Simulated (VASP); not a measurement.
Crystal: Hf2Ge3Ru.

```
CELL_PARAMETERS angstrom
3.60423 0.00000 0.00000
0.00000 3.60423 0.00000
0.00000 0.00000 7.89915
ATOMIC_POSITIONS crystal
Hf 0.00000 0.50000 0.73400
Hf 0.50000 0.00000 0.26600
Ge 0.50000 0.50000 0.00000
Ge 0.00000 0.50000 0.38200
Ge 0.50000 0.00000 0.61800
Ru 0.00000 0.00000 0.00000
```

The cell was generated, and may not be a known phase.

| Property | Result |
| --- | --- |
| Program | VASP 6.6.1 |
| Task | relaxation of cell and atoms |
| Functional | PBE |
| Potentials or basis | VASP PAW PBE potentials, release 64 (Hf_pv, Ge_d, Ru_pv) |
| Cutoff | 600 eV |
| k mesh | 6 × 6 × 2 |
| Occupations | gaussian, width 0.1 eV |
| Spin | no spin polarisation |

At the start: pressure 12.6 GPa; volume 17.10 Å³/atom.

Question: Where does the relaxation end?

Answer: Over 27 steps the energy falls by 132.6 meV/atom and the volume is 18.49 Å³/atom (+8.1 %); space group P-4m2 (No. 115, to 0.1 Å) before and after.

The path:
| step | energy change (eV) | largest force (eV/Å) | pressure (GPa) | volume (Å³) |
| --- | --- | --- | --- | --- |
| 1 | 0.0000 | 0.6350 | 12.60 | 102.61 |
| 2 | 0.0570 | 0.7643 | -10.35 | 123.92 |
| 3 | -0.3520 | 0.6923 | -0.57 | 112.18 |
| 4 | -0.3521 | 0.6912 | -0.36 | 111.98 |
| 5 | -0.3949 | 0.4592 | -0.23 | 112.07 |
| 6 | -0.4347 | 0.4739 | 0.16 | 112.24 |
| 7 | -0.4360 | 0.5121 | 0.28 | 112.27 |
| 8 | -0.4732 | 0.5760 | -0.60 | 113.03 |
| 9 | -0.5757 | 0.5941 | -2.96 | 115.25 |
| 10 | -0.5328 | 0.5896 | -5.99 | 119.56 |
| 11 | -0.6164 | 0.4768 | -4.12 | 116.52 |
| 12 | -0.6231 | 0.3423 | -4.82 | 117.39 |
| 13 | -0.6290 | 0.3588 | -4.78 | 117.32 |
| 14 | -0.6428 | 0.4378 | -4.50 | 117.11 |
| 15 | -0.6512 | 0.6100 | -3.90 | 116.67 |
| 16 | -0.6651 | 0.6187 | -3.52 | 116.20 |
| 17 | -0.6995 | 0.6436 | -2.28 | 114.79 |
| 18 | -0.7328 | 0.6887 | 0.44 | 112.01 |
| 19 | -0.7335 | 0.6958 | 0.94 | 111.54 |
| 20 | -0.7446 | 0.6118 | 0.83 | 111.46 |
| 21 | -0.7698 | 0.3758 | 0.56 | 111.23 |
| 22 | -0.7873 | 0.1383 | 0.25 | 110.78 |
| 23 | -0.7876 | 0.1377 | 0.27 | 110.83 |
| 24 | -0.7907 | 0.1189 | -0.06 | 111.08 |
| 25 | -0.7933 | 0.0756 | -0.73 | 111.61 |
| 26 | -0.7952 | 0.0529 | -0.39 | 111.29 |
| 27 | -0.7958 | 0.0301 | -0.04 | 110.97 |

Final structure:
```
Hf Ge Ru
1.0
     3.52867    0.00000    0.00000
     0.00000    3.52867    0.00000
     0.00000    0.00000    8.91187
Hf Ge Ru
2 3 1
Direct
  0.00000 0.50000 0.75371
  0.50000 0.00000 0.24629
  0.50000 0.50000 0.00000
  0.00000 0.50000 0.42222
  0.50000 0.00000 0.57778
  0.00000 0.00000 0.00000
```

Caveat: the k points lie up to 0.35 Å⁻¹ apart in the final cell, too coarse for converged energies and pressures of a metal.

Cost: the PBE cell relaxation behind this (6 atoms in its input) took 45 min of wall time on one MPI rank of Intel Xeon Platinum 8488C (Sapphire Rapids). Command: `mpirun -np 1 vasp_std > vasp.out`. The host was shared with other jobs.
